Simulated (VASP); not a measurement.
Write the native input for VASP 6.6.1 that does the following.

```
Task                   : single point
Functional             : PBE
Potentials or basis    : VASP PAW PBE potentials, release 64 (K_sv, Al, O)
Cutoff                 : 600 eV
k mesh                 : 3 × 3 × 4
Occupations            : gaussian, width 0.1 eV
Spin                   : no spin polarisation
Dipole correction      : no
Further INCAR settings : ALGO = Normal; EDIFF = 1e-06; NBANDS = 30
```

The structure of K3AlO2 lies in POSCAR:

```
K3AlO2
1.0
    6.2480776400      0.0000000000      0.0000000000
   -3.1240388200      5.4109939700      0.0000000000
    0.0000000000      0.0000000000      4.0626602400
K Al O
3 1 2
Direct
    0.5000000000      0.0000000000      0.5000000000
    0.0000000000      0.5000000000      0.5000000000
    0.5000000000      0.5000000000      0.5000000000
    0.0000000000      0.0000000000      0.0000000000
    0.6666666700      0.3333333300      0.0000000000
    0.3333333300      0.6666666700      0.0000000000
```

The cell was generated, and may not be a known phase.

One way to write it, as run:

INCAR

```
  PREC = Accurate
  ENCUT = 600
  EDIFF = 1E-6
  ISMEAR = 0
  SIGMA = 0.1
  LREAL = False
  LASPH = True
  NELM = 120
  ALGO = Normal
  ISIF = 2
  LWAVE = False
  LCHARG = False
  GGA = PE
  NBANDS = 30
  GGA_COMPAT = False
```

KPOINTS

```
Automatic mesh
0
Gamma
  3 3 4
```

Potentials or basis: VASP PAW PBE potentials, release 64 (K_sv, Al, O).

Command:

```console
$ cat potpaw_PBE.64/K_sv/POTCAR potpaw_PBE.64/Al/POTCAR potpaw_PBE.64/O/POTCAR > POTCAR
$ mpirun -np 1 vasp_std > vasp.out
```

Results of the run:

```
Pressure               : -0.3 GPa
Band gap on the k mesh : zero (bands 21 and 22 overlap by 0.21 eV)
```

Caveat: the k points lie up to 0.39 Å⁻¹ apart.

It took 66 s on 1 thread of Intel Xeon 8481C, on a shared host, peak memory 0.28 GiB.
